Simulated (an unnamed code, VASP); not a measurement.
## Na: VASP beside the unnamed code

Contents of INCAR:

```
  PREC = Accurate
  ENCUT = 520
  EDIFF = 1E-6
  ISMEAR = -1
  SIGMA = 0.1
  LREAL = F
  LASPH = T
  NELM = 60
  ALGO = Normal
  ISIF = 2
  LWAVE = F
  LCHARG = T
  LELF = T
  LVHAR = T
  NBANDS = 10
```

KPOINTS

```
Automatic mesh
0
Gamma
  12 12 12
```

Contents of POSCAR:

```
Na
1.0
    0.0000000000      2.4516742284      2.4516742284
    2.4516742284      0.0000000000      2.4516742284
    2.4516742284      2.4516742284      0.0000000000
Na
1
Direct
    0.0000000000      0.0000000000      0.0000000000
```

Input for the unnamed code:

```yaml
crystal:
  lattice:
    - [0.0, 2.4516742284, 2.4516742284]
    - [2.4516742284, 0.0, 2.4516742284]
    - [2.4516742284, 2.4516742284, 0.0]
  atoms:
    - { symbol: Na, position: [0.0, 0.0, 0.0] }
hamiltonian:
  xc: lda
  pseudopotentials:
    kind: paw
    paw:
      Na: "pseudopotentials/Na.paw"
basis:
  ecutwfc: 420
  fft_grid_basis: typed
kpoints:
  mp_grid: { grid: [12, 12, 12], shift: [0, 0, 0] }
magnetization:
  spin_polarized: false
scf:
  occupations: { method: fermi_dirac, width: 0.1 }
  lower_state_search: "off"
output:
  stress: true
```

Alike in both runs: task single point; functional LDA; k mesh 12 × 12 × 12; occupations fermi-dirac, width 0.1 eV; no spin polarisation.

|  | VASP | unnamed code |
| --- | --- | --- |
| version | VASP 6.6.1 | unnamed code |
| potentials or method | VASP PAW LDA potentials, release 64 (Na_pv), cutoff 520 eV | plane waves (420 eV) with PAW, scalar-relativistic |
| valence electrons in the cell | 7 | 9 |

|  | VASP | unnamed code | unnamed code less VASP |
| --- | --- | --- | --- |
| pressure (GPa) | 1.4 | 1.4 | +0.05 |

LDA's correlation is that of Perdew and Zunger in VASP and of Perdew and Wang (1992) in the unnamed code. VASP's potentials hold 7 valence electrons a cell and the unnamed code's 9, so a difference there can come from the potentials and not from the codes.
